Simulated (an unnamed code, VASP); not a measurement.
## One calculation of RuRh, two programs

```xyz
8
Lattice="2.7198 0.0000 0.0000 -1.3599 2.3554 0.0000 0.0000 0.0000 27.8288" Properties=species:S:1:pos:R:3 pbc="T T T"
Ru    0.0000    1.5702    6.0000
Ru    1.3599    0.7851    8.0891
Ru    0.0000    1.5702   10.2197
Ru    1.3599    0.7851   12.3432
Rh    1.3599    0.7851   14.8061
Rh    0.0000    1.5702   17.0224
Rh   -1.3599    2.3554   19.2193
Rh    1.3599    0.7851   21.3758
```

Alike in both runs: task single point; functional PBE; dispersion D3(BJ); k mesh 15 × 15 × 1; occupations methfessel-paxton of order 1, width 0.1 eV; no spin polarisation.

|  | VASP | unnamed code |
| --- | --- | --- |
| version | VASP 6.6.1 | unnamed code |
| potentials or method | VASP PAW PBE potentials, release 64 (Ru_pv, Rh_pv) | scalar-relativistic, plane waves, PAW |
| plane-wave cutoff (eV) | 400 | 420 |
| valence electrons in the cell | 116 | 132 |

The unnamed code gave:

- gap on the k mesh at the Fermi level (eV): none
- rms of the force components (eV/Å): 0.056

**Question.** Estimate VASP's values.

**Answer.** gap on the k mesh at the Fermi level (eV): none; rms of the force components (eV/Å): 0.055.

Atom by atom the forces differ by 0.003 eV/Å (rms over components). A gap of «none» marks a metal or a gap that the smearing closes. VASP's potentials hold 116 valence electrons a cell and the unnamed code's 132, so a difference there can come from the potentials and not from the codes. The unnamed code's warnings: vacuum density over bound, xc potential rough in thin density.

Run times:

|  | VASP | unnamed code |
| --- | --- | --- |
| wall time | not given | 13 s |
| run on | 1 core | 4 threads |
| processor | Intel Xeon 8259CL | Arm Neoverse V2 |
| launch command | `mpirun -np 1 vasp_std > vasp.out` | `dft run input.yaml --threads 4 --pin off --max-ram 12288MiB --backend cpu --events-out ev --progress --plain --runs-dir out` |

Each run was timed once on a shared host, so it is rough. A time includes anything else that the run computed. The unnamed code was a development build.
